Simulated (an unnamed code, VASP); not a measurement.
BaLiF3 in VASP and in the unnamed code

Contents of INCAR:

```
SYSTEM = BaLiF3
PREC     = Accurate       ! precision mode
ENCUT    = 1350           ! plane-wave cutoff, eV
EDIFF    = 1E-6           ! SCF threshold, eV
ISMEAR   = 0              ! smearing method
SIGMA    = 0.05           ! smearing width, eV
LREAL    = .False.        ! projectors in reciprocal space
LASPH    = .True.         ! aspherical terms in the spheres
NELM     = 120            ! most SCF steps
ALGO     = Normal         ! electronic algorithm
ISIF     = 2              ! what is computed and relaxed
LWAVE    = .False.        ! write WAVECAR
LCHARG   = .True.         ! write CHGCAR
LELF     = .True.         ! ELF
LVHAR    = .True.       
NBANDS   = 25             ! bands
GGA_COMPAT= .False.
```

KPOINTS

```
regular mesh
0
Gamma
  6 6 6
  0 0 0
```

Contents of POSCAR:

```
BaLiF3
1.0
    3.9287529154      0.0000000000      0.0000000000
    0.0000000000      3.9287529154      0.0000000000
    0.0000000000      0.0000000000      3.9287529154
Ba Li F
1 1 3
Direct
    0.0000000000      0.0000000000      0.0000000000
    0.5000000000      0.5000000000      0.5000000000
    0.0000000000      0.5000000000      0.5000000000
    0.5000000000      0.5000000000      0.0000000000
    0.5000000000      0.0000000000      0.5000000000
```

Input for the unnamed code:

```yaml
crystal:
  lattice:
    - [3.9287529154, 0.0, 0.0]
    - [0.0, 3.9287529154, 0.0]
    - [0.0, 0.0, 3.9287529154]
  atoms:
    - { symbol: Ba, position: [0.0, 0.0, 0.0] }
    - { symbol: Li, position: [0.5, 0.5, 0.5] }
    - { symbol: F, position: [0.0, 0.5, 0.5] }
    - { symbol: F, position: [0.5, 0.5, 0.0] }
    - { symbol: F, position: [0.5, 0.0, 0.5] }
basis:
  ecutwfc: 420
kpoints:
  mp_grid: { grid: [6, 6, 6] }
hamiltonian:
  xc: lda
scf:
  occupations: { method: gaussian, width: 0.05 }
output:
  forces: true
  stress: true
  eigenvalues: true
```

Change from the starting cell: strain -0.015 along x and y, -0.015 along z, atoms carried along.

Alike in both runs: task single point; functional LDA; k mesh 6 × 6 × 6; occupations gaussian, width 0.05 eV; no spin polarisation.

|  | VASP | unnamed code |
| --- | --- | --- |
| version | VASP 6.6.1 | unnamed code |
| potentials or method | VASP PAW LDA potentials, release 64 (Ba_sv, Li_sv, F_h) | scalar-relativistic, plane waves, PAW |
| plane-wave cutoff (eV) | 1350 | 420 |
| valence electrons in the cell | 34 | 34 |

VASP gave:

| Quantity | Value |
| --- | --- |
| gap on the k mesh at the Fermi level (eV) | 6.54 |
| least direct gap on the mesh (eV) | 6.54 |
| pressure (GPa) | -2.1 |

**Question.** What did the unnamed code give for the same quantities?

**Answer.** gap on the k mesh at the Fermi level (eV): 6.63; least direct gap on the mesh (eV): 6.63; pressure (GPa): -2.7.

LDA's correlation is that of Perdew and Zunger in VASP and of Perdew and Wang (1992) in the unnamed code.

Spin-orbit coupling is off throughout.
